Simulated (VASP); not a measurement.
# Ni (R-3m) in VASP: electric field gradients with PBE

Aim: the electric field gradients of Ni with PBE.

Program: VASP 6.6.1. These are calculated values, not measurements. Logs are shortened: lines on timing, memory, paths and dates and some standing lists are left out, and cuts for length are marked.

### 1 The cell of the first run

It takes space group R-3m (No. 166, trigonal). The conventional cell has a = 3.245 Å, b = 3.245 Å, c = 4.155 Å, α = 90.00°, β = 90.00°, γ = 120.00°. Ni (site symmetry -3m) has 6 Ni at 2.33 Å within 3.1 Å.

### 2 Electric field gradients, PBE, collinear spin, ferromagnetic start (equal xy, yz and zx shear strains of +3 %)

INCAR

```
  ALGO = Normal
  EDIFF = 1E-8
  ENCUT = 520
  GGA = PE
  ISIF = 2
  ISMEAR = -1
  ISPIN = 2
  LASPH = True
  LCHARG = False
  LEFG = True
  LMAXMIX = 4
  LORBIT = 11
  LREAL = False
  LWAVE = False
  MAGMOM = 1.5
  NBANDS = 15
  NELM = 150
  PREC = Accurate
  SIGMA = 0.05
```

KPOINTS

```
k-points
0
Gamma
  16 16 16
```

POSCAR

```
Ni
1.0
    2.3292659684      0.0349389895      0.0349389895
    0.0349389895      2.3292659684      0.0349389895
    0.0349389895      0.0349389895      2.3292659684
Ni
1
Direct
    0.0000000000      0.0000000000      0.0000000000
```

Potentials or basis: VASP PAW PBE potentials, release 64 (Ni).

Launch:

```console
cat potpaw_PBE.64/Ni/POTCAR > POTCAR
mpirun -np 1 vasp_std > vasp.out
```

OUTCAR:

```text
EDIFF = 1E-8
   ENCUT = 520
   GGA = PE
   ISIF = 2
   ISMEAR = -1
   ISPIN = 2
   LASPH = True
   LORBIT = 11
   LREAL = False
   NELM = 150
   PREC = Accurate

 ion  position               nearest neighbor table
   1  0.000  0.000  0.000-

  LATTYP: Found a trigonal (rhomboedric) cell.
 ALAT       =     2.3297899943
 COS(alpha) =     0.0302114048

  Lattice vectors:

 A1 = (   2.3292659684,   0.0349389895,   0.0349389895)
 A2 = (   0.0349389895,   2.3292659684,   0.0349389895)
 A3 = (   0.0349389895,   0.0349389895,   2.3292659684)

Analysis of symmetry for initial positions (statically):
=====================================================================
 Subroutine PRICEL returns:
 Original cell was already a primitive cell.

 Routine SETGRP: Setting up the symmetry group for a
 trigonal (rhombohedral) supercell.

 Subroutine GETGRP returns: Found 12 space group operations
 (whereof 12 operations were pure point group operations)
 out of a pool of 12 trial point group operations.

The static configuration has the point symmetry D_3d.

Analysis of symmetry for dynamics (positions and initial velocities):
=====================================================================
 Subroutine PRICEL returns:
 Original cell was already a primitive cell.

 Routine SETGRP: Setting up the symmetry group for a
 trigonal (rhombohedral) supercell.

 Subroutine GETGRP returns: Found 12 space group operations
 (whereof 12 operations were pure point group operations)
 out of a pool of 12 trial point group operations.

The dynamic configuration has the point symmetry D_3d.

Analysis of structural, dynamic, and magnetic symmetry:
=====================================================================
 Subroutine PRICEL returns:
 Original cell was already a primitive cell.

 Routine SETGRP: Setting up the symmetry group for a
 trigonal (rhombohedral) supercell.

 Subroutine GETGRP returns: Found 12 space group operations
 (whereof 12 operations were pure point group operations)
 out of a pool of 12 trial point group operations.

The overall configuration has the point symmetry D_3d.

 Subroutine INISYM returns: Found 12 space group operations
 (whereof 12 operations are pure point group operations),
 and found     1 'primitive' translations

----------------------------------------------------------------------------------------

                                     Primitive cell

  volume of cell :      12.6289

  direct lattice vectors                    reciprocal lattice vectors
     2.329265968  0.034938990  0.034938990     0.429510223 -0.006347442 -0.006347442
     0.034938990  2.329265968  0.034938990    -0.006347442  0.429510223 -0.006347442
     0.034938990  0.034938990  2.329265968    -0.006347442 -0.006347442  0.429510223

  length of vectors
     2.329789994  2.329789994  2.329789994     0.429604018  0.429604018  0.429604018

  position of ions in fractional coordinates (direct lattice)
     0.000000000  0.000000000  0.000000000

  ion indices of the primitive-cell ions
   primitive index   ion index
                 1           1

----------------------------------------------------------------------------------------

 KPOINTS: k-points

Automatic generation of k-mesh.
 Grid dimensions read from file:
 generate k-points for:   16   16   16

 Generating k-lattice:

  Cartesian coordinates                     Fractional coordinates (reciprocal lattice)
     0.026844389 -0.000396715 -0.000396715     0.062500000 -0.000000000 -0.000000000
    -0.000396715  0.026844389 -0.000396715    -0.000000000  0.062500000 -0.000000000
    -0.000396715 -0.000396715  0.026844389    -0.000000000 -0.000000000  0.062500000

  Length of vectors
     0.026850251  0.026850251  0.026850251

  Shift w.r.t. Gamma in fractional coordinates (k-lattice)
     0.000000000  0.000000000  0.000000000

 Subroutine IBZKPT returns following result:
 ===========================================

 Found    417 irreducible k-points:

 Following reciprocal coordinates:
            Coordinates               Weight
  0.000000  0.000000  0.000000      1.000000
  0.062500 -0.000000 -0.000000      6.000000
  0.125000 -0.000000 -0.000000      6.000000
  0.187500 -0.000000  0.000000      6.000000
  0.250000 -0.000000 -0.000000      6.000000
  0.312500 -0.000000 -0.000000      6.000000
[... 16 lines left out ...]
 -0.125000  0.062500  0.000000     12.000000
 -0.062500  0.062500  0.000000      6.000000
 [... further k-points ...]
   k-points           NKPTS =    417   k-points in BZ     NKDIM =    417   number of bands    NBANDS=     15
   number of dos      NEDOS =    301   number of ions     NIONS =      1
   total plane-waves  NPLWV =   5832
   dimension x,y,z NGX =    18 NGY =   18 NGZ =   18
   dimension x,y,z NGXF=    36 NGYF=   36 NGZF=   36
   ions per type =               1
   NGX,Y,Z   is equivalent  to a cutoff of  12.84, 12.84, 12.84 a.u.
   NGXF,Y,Z  is equivalent  to a cutoff of  25.69, 25.69, 25.69 a.u.
 SYSTEM =  unknown system
   PREC   = accura    normal or accurate (medium, high low for compatibility)
   ISTART =      0    job   : 0-new  1-cont  2-samecut
   ICHARG =      2    charge: 1-file 2-atom 10-const
   ISPIN  =      2    spin polarized calculation?
   LNONCOLLINEAR =      F non collinear calculations
   LSORBIT =      F    spin-orbit coupling
   LASPH  =      T    aspherical Exc in radial PAW
   ENCUT  =  520.0 eV  38.22 Ry    6.18 a.u.   4.33  4.33  4.33*2*pi/ulx,y,z
   NELM   =    150;   NELMIN=  2; NELMDL= -5     # of ELM steps
   EDIFF  = 0.1E-07   stopping-criterion for ELM
   LREAL  =      F    real-space projection
   EDIFFG = 0.1E-06   stopping-criterion for IOM
   NSW    =      0    number of steps for IOM
   IBRION =     -1    ionic relax: 0-MD 1-quasi-New 2-CG
   NFREE  =      0    steps in history (QN), initial steepest desc. (CG)
   ISIF   =      2    stress and relaxation
   ISYM   =      2    0-nonsym 1-usesym 2-fastsym
   POTIM  = 0.5000    time-step for ionic-motion
   TEBEG  =    0.0;   TEEND  =   0.0 temperature during run
   PSTRESS=    0.0 pullay stress
   NELECT =      10.0000    total number of electrons
   NUPDOWN=      -1.0000    fix difference up-down
   EMIN   =  10.00;   EMAX   =-10.00  energy-range for DOS
   EFERMI =   0.00;   METHOD = LEGACY
   ISMEAR =    -1;   SIGMA  =   0.05  broadening in eV -4-tet -1-fermi 0-gaus
   EFERMI_NEDOS =   21; number of points for ismear=-14 and -15
   IALGO  =     38    algorithm
   IMIX   =      4    mixing-type and parameters
     AMIX     =   0.40;   BMIX     =  1.00
     AMIX_MAG =   1.60;   BMIX_MAG =  1.00
  volume/ion in A,a.u.               =      12.63        85.22
  Fermi-wavevector in a.u.,A,eV,Ry     =   1.514558  2.862099 31.210205  2.293885
  Thomas-Fermi vector in A             =   2.624199
   LORBIT       =     11    0 simple, 1 ext, 2 COOP (PROOUT), +10 PAW based schemes
   GGA     = PE    functional components
   LHFCALC =     F    Hartree Fock is set to
   AEXX    =    0.0000 exact exchange contribution
   IVDW    =     0    specifies the selected vdW correction
   LEPSILON=     F    determine dielectric tensor
   LRPA    =     F    only Hartree local field effects (RPA)
 spin polarized calculation
  energy-cutoff  :      520.00
  volume of cell :       12.63
 maximum number of plane-waves:       348
 NGX is ok and might be reduce to    18
   NGX =  9   NGY =  9   NGZ =  9

 number of electron      10.0000015 magnetization       0.5460009

 Free energy of the ion-electron system (eV)
  ---------------------------------------------------
  ext. energy  EPLUGINS =         0.00000000
  ---------------------------------------------------
  free energy    TOTEN  =        -4.78708656 eV

  energy without entropy =       -4.77128661  energy(sigma->0) =       -4.77918659

 E-fermi :   7.4339     XC(G=0): -12.3007

 val. band max:        7.4338432487   @ k =   0.3750   0.1250   0.1250
 cond. band min:       7.4345515127   @ k =  -0.1875   0.3750   0.0625
 fundamental gap:      0.0007082640
 Fermi energy:         7.4339281004

 spin component 1

 k-point     1 :       0.0000    0.0000    0.0000
  band No.  band energies     occupation
      1      -0.5386      1.00000
      2       3.8699      1.00000
      3       3.8699      1.00000
      4       7.0437      0.99959
      5       7.0437      0.99959
      6       7.0518      0.99952
      7      26.7432      0.00000
      8      26.8888      0.00000
      9      26.8888      0.00000
     10      30.6318      0.00000
     11      30.6318      0.00000
     12      34.7964      0.00000
     13      48.2114      0.00000
     14      48.2114      0.00000
     15      50.4274      0.00000
[... 397 lines left out ...]
 k-point    24 :      -0.0625    0.0625    0.0000
  band No.  band energies     occupation
      1      -0.3016      1.00000
      2       3.9189      1.00000
      3       3.9500      1.00000
      4       6.9694      0.99991
      5       6.9980      0.99984
      6       7.0170      0.99976
      7      25.1013      0.00000
      8      25.5739      0.00000
      9      27.1599      0.00000
     10      31.2444      0.00000
     11      32.6163      0.00000
     12      36.0122      0.00000
     13      46.9396      0.00000
     14      47.7110      0.00000
     15      48.8199      0.00000

 [... further k-points ...]

 spin component 2

 k-point     1 :       0.0000    0.0000    0.0000
  band No.  band energies     occupation
      1      -0.5142      1.00000
      2       4.3137      1.00000
      3       4.3138      1.00000
      4       7.6990      0.00496
      5       7.6990      0.00496
      6       7.7204      0.00324
      7      26.8046      0.00000
      8      26.9710      0.00000
      9      26.9710      0.00000
     10      30.7231      0.00000
     11      30.7231      0.00000
     12      34.8032      0.00000
     13      48.2379      0.00000
     14      48.2379      0.00000
     15      50.4682      0.00000
[... 397 lines left out ...]
 k-point    24 :      -0.0625    0.0625    0.0000
  band No.  band energies     occupation
      1      -0.2770      1.00000
      2       4.3638      1.00000
      3       4.3938      1.00000
      4       7.6238      0.02194
      5       7.6508      0.01290
      6       7.6815      0.00702
      7      25.1878      0.00000
      8      25.6565      0.00000
      9      27.2389      0.00000
     10      31.3217      0.00000
     11      32.6894      0.00000
     12      36.0324      0.00000
     13      46.9714      0.00000
     14      47.7363      0.00000
     15      48.8670      0.00000

 [... further k-points ...]

------------------------ aborting loop because EDIFF is reached ----------------------------------------

  FORCE on cell =-STRESS in cart. coord.  units (eV):
  Direction    XX          YY          ZZ          XY          YZ          ZX
  --------------------------------------------------------------------------------------
  -------------------------------------------------------------------------------------
  Total       -0.0166093     -0.0166093     -0.0166093      0.0729934      0.0729934      0.0729934
  in kB       -2.1071480     -2.1071480     -2.1071480      9.2603481      9.2603481      9.2603481
  external PRESSURE =      -2.1071480 kB  Pullay stress =       0.0000000 kB

 VOLUME and BASIS-vectors are now :
 -----------------------------------------------------------------------------
  energy-cutoff  :      520.00
  volume of cell :       12.63
      direct lattice vectors                 reciprocal lattice vectors
     2.329265968  0.034938990  0.034938990     0.429510223 -0.006347442 -0.006347442
     0.034938990  2.329265968  0.034938990    -0.006347442  0.429510223 -0.006347442
     0.034938990  0.034938990  2.329265968    -0.006347442 -0.006347442  0.429510223

 POSITION                                       TOTAL-FORCE (eV/Angst)
 -----------------------------------------------------------------------------------
      0.00000      0.00000      0.00000        -0.000000     -0.000000      0.000000
 -----------------------------------------------------------------------------------
    total drift:                               -0.000000      0.000000      0.000000

  FREE ENERGIE OF THE ION-ELECTRON SYSTEM (eV)
  ---------------------------------------------------
  free  energy   TOTEN  =        -4.7870865612 eV

  energy  without entropy=       -4.7712866130  energy(sigma->0) =       -4.77918659

 Electric field gradients (V/A^2)
---------------------------------------------------------------------
 ion       V_xx      V_yy      V_zz      V_xy      V_xz      V_yz
---------------------------------------------------------------------
   1      -0.000    -0.000    -0.000    -0.543    -0.543    -0.543
---------------------------------------------------------------------

 Electric field gradients after diagonalization (V/A^2)
 (convention: |V_zz| > |V_xx| > |V_yy|)
----------------------------------------------------------------------
 ion       V_xx      V_yy      V_zz     asymmetry (V_yy - V_xx)/ V_zz
----------------------------------------------------------------------
   1       0.543     0.543    -1.086       0.000
----------------------------------------------------------------------

           NMR quadrupolar parameters

 Cq : quadrupolar parameter    Cq=e*Q*V_zz/h
 eta: asymmetry parameters     (V_yy - V_xx)/ V_zz
 Q  : nuclear electric quadrupole moment in mb (millibarn)
----------------------------------------------------------------------
 ion       Cq(MHz)       eta       Q (mb)
----------------------------------------------------------------------
   1      -0.003       0.000       1.000
----------------------------------------------------------------------

 total charge

# of ion       s       p       d       tot
------------------------------------------
    1        0.507   0.385   8.352   9.244

 magnetization (x)

# of ion       s       p       d       tot
------------------------------------------
    1        0.000  -0.002   0.552   0.551
```

It took 90 s on 1 thread of Intel Xeon Platinum 8488C (Sapphire Rapids), shared host; peak memory 0.22 GiB.

Results:

```
Free energy                                           : -4.7871 eV
Pressure                                              : -0.2 GPa
Net moment                                            : 0.55 μB per cell
Site moments                                          : Ni +0.55 μB
Largest electric field gradient by atom               : Ni -1.1 V/Å²
Valence electrons inside the program's atomic spheres : Ni 9.24
```

Electric field gradients, principal values (V/Å²):
| atom | least | middle | greatest (by size) |
| --- | --- | --- | --- |
| 1 Ni | 0.543 | 0.543 | -1.086 |

Caveat: the cell differs from its parent crystal (equal xy, yz and zx shear strains of +3 %); without QUAD_EFG the Cq values of the log hold for a quadrupole moment of 1 mb, not for the nuclei.
